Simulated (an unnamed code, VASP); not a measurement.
PbO2: VASP beside the unnamed code

The input INCAR:

```
PREC = Accurate
ENCUT = 520
EDIFF = 1E-6
ISMEAR = -1
SIGMA = 0.02
LREAL = False
LASPH = True
NELM = 200
ALGO = Normal
ISIF = 2
LWAVE = False
LCHARG = False
ISPIN = 2
MAGMOM = 0 0.02 0.02
LORBIT = 11
LDIPOL = True
IDIPOL = 3
DIPOL = 0.5 0.5 0.309
GGA = PS
NBANDS = 24
GGA_COMPAT = False
NELMDL = -8
```

Contents of KPOINTS:

```
Automatic mesh
0
Gamma
  6 6 1
```

POSCAR

```
PbO2
1.0
    3.2266568574      0.0000000000      0.0000000000
   -1.6133284287      2.7943668078      0.0000000000
    0.0000000000      0.0000000000     29.1605373616
Pb O
1 2
Direct
    0.3333333333      0.6666666667      0.3086362877
    0.6666666667      0.3333333333      0.3521443905
    0.6666666667      0.3333333333      0.2651281850
```

Input for the unnamed code:

```yaml
crystal:
  lattice:
    - [3.2266568574, 0.0, 0.0]
    - [-1.6133284287, 2.7943668078, 0.0]
    - [0.0, 0.0, 29.1605373616]
  atoms:
    - { symbol: Pb, position: [0.3333333333, 0.6666666667, 0.3086362877] }
    - { symbol: O, position: [0.6666666667, 0.3333333333, 0.3521443905] }
    - { symbol: O, position: [0.6666666667, 0.3333333333, 0.265128185] }
  periodic: [true, true, false]
kpoints:
  mp_grid: { grid: [6, 6, 1] }
hamiltonian:
  xc: pbesol
scf:
  occupations: { method: fermi_dirac, width: 0.02 }
  n_extra_bands: 4
  max_iter: 98
output:
  forces: true
  stress: true
  eigenvalues: true
magnetization:
  spin_polarized: true
  initial_magnetization: 6.0
```

Alike in both runs: task single point; functional PBEsol; k mesh 6 × 6 × 1; occupations fermi-dirac, width 0.02 eV; collinear spin.

```csv
,VASP,unnamed code
version,VASP 6.6.1,unnamed code
potentials or method,"VASP PAW PBE potentials, release 64 (Pb_d, O)",plane waves
plane-wave cutoff (eV),520,420
valence electrons in the cell,26,26
```

VASP gave:

```
gap on the k mesh at the Fermi level (eV) : none
rms of the force components (eV/Å)        : 0.053
net moment per atom (μB)                  : 0.02
```

**Question.** Which values does the unnamed code return?

**Answer.** gap on the k mesh at the Fermi level (eV): none; rms of the force components (eV/Å): 0.041; net moment per atom (μB): 0.02.

VASP's potentials were made for PBE, not for PBEsol. Atom by atom the forces differ by 0.013 eV/Å (rms over components). A gap of «none» marks a metal or a gap that the smearing closes. The functional is the same, so the differences come from potentials, cutoffs and numerics. The unnamed code's warnings: moment headroom below auto, seeded moment not kept.

The k mesh is coarse, so the values compare programs but aren't converged. Neither program's run includes spin-orbit coupling.

Time and hardware:

|  | VASP | unnamed code |
| --- | --- | --- |
| wall time | not given | 4.2 s |
| run on | 1 core | 4 threads |
| processor | Intel Xeon 6975P-C (Granite Rapids) | Arm Neoverse V2 |
| launch command | `mpirun -np 1 vasp_std > vasp.out` | `dft run input.yaml --threads 4 --pin off --max-ram 4608MiB --backend cpu --events-out ev --progress --plain --runs-dir out` |

Each run was timed once on a shared host, so it is rough. A time includes anything else that the run computed. The unnamed code was a development build. These times show the scale of the cost.
